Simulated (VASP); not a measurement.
Input of a VASP 6.6.1 run:

INCAR

```
ALGO = Normal ; EDIFF = 1E-6
ENCUT = 520 ; GGA = PS
ISIF = 2 ; ISMEAR = -1
LASPH = True ; LCHARG = False
LREAL = False ; LWAVE = False
NBANDS = 17 ; NELM = 60
PREC = Accurate ; SIGMA = 0.1
```

File KPOINTS:

```
k-points
0
Gamma
  17 17 9
```

Contents of POSCAR:

```
Ni
1.0
    2.3764891516      0.0000000000      0.0000000000
   -1.1882445758      2.0580999771      0.0000000000
    0.0000000000      0.0000000000      3.9074049525
Ni
2
Direct
    0.3333333333      0.6666666667      0.2500000000
    0.6666666667      0.3333333333      0.7500000000
```

Potentials or basis: VASP PAW PBE potentials, release 64 (Ni).

Launch:

```console
$ cat potpaw_PBE.64/Ni/POTCAR > POTCAR
$ mpirun -np 1 vasp_std > vasp.out
```

(1) Estimate the pressure.

(2) Predict the band gap on the k mesh.

## Answers

(1) 23.0 GPa.

(2) zero (band 10 reaches 11.14 eV, above the bottom of band 11 at 10.56 eV).

Caveat: the PAW data sets were made with another functional, which shifts forces and pressure a little; the run has no spin polarisation.

The PBEsol single point behind this (2 atoms in its input) needed 28 s (wall time) on one MPI rank of Intel Xeon Platinum 8488C (Sapphire Rapids). The host was shared, so the time is rough.
